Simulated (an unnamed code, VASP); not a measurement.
# AlGa3N4: VASP beside the unnamed code

```
Al Ga N
1.0
    -5.14235    3.16498   -0.00012
     5.14235    3.16498    0.00012
     0.00359   -3.16498   -5.47849
Al Ga N
2 6 8
Direct
  0.91602 0.91662 0.33264
  0.41602 0.41662 0.33264
  0.83298 0.33210 0.66508
  0.33298 0.83210 0.66508
  0.33471 0.83374 0.16844
  0.83471 0.33374 0.16844
  0.41698 0.41684 0.83382
  0.91698 0.91684 0.83382
  0.02012 0.13979 0.65990
  0.52012 0.63979 0.65990
  0.52799 0.64563 0.17362
  0.02799 0.14563 0.17362
  0.60667 0.22711 0.83378
  0.10667 0.72711 0.83378
  0.60074 0.23197 0.33270
  0.10074 0.73197 0.33270
```

Alike in both runs: functional PBEsol; k mesh 6 × 6 × 6; occupations gaussian, width 0.01 eV; no spin polarisation.

The unnamed code relaxed the structure, and its values are those at the end. VASP's run is a single point on that final structure, the one shown.

|  | VASP | unnamed code |
| --- | --- | --- |
| version | VASP 6.6.1 | unnamed code |
| potentials or method | VASP PAW PBE potentials, release 64 (Al, Ga_d, N) | scalar-relativistic, plane waves, PAW |
| plane-wave cutoff (eV) | 600 | 420 |
| valence electrons in the cell | 124 | 124 |

|  | VASP | unnamed code | unnamed code less VASP |
| --- | --- | --- | --- |
| gap on the k mesh at the Fermi level (eV) | 2.38 | 2.36 | -0.018 |
| least direct gap on the mesh (eV) | 2.38 | 2.36 | -0.018 |
| pressure (GPa) | -0.3 | 0.0 | +0.31 |
| rms of the force components (eV/Å) | 0.005 | 0.002 | -0.0030 |

VASP's potentials were made for PBE, not for PBEsol. The functional is the same, so the differences come from potentials, cutoffs and numerics.

Run times:

|  | VASP | unnamed code |
| --- | --- | --- |
| wall time | not given | 194 s |
| run on | 1 core | 2 threads |
| processor | Intel Xeon 6975P-C (Granite Rapids) | Intel Xeon at 2.5 GHz (Skylake/Cascade Lake) |
| launch command | `mpirun -np 1 vasp_std > vasp.out` | `dft run input.yaml --threads 2 --pin off --max-ram 5120MiB --backend cpu --events-out ev --progress --plain --runs-dir out` |

Each run was timed once on a shared host, so it is rough. The unnamed code's time covers its whole relaxation, of 2 steps. The unnamed code was a development build.
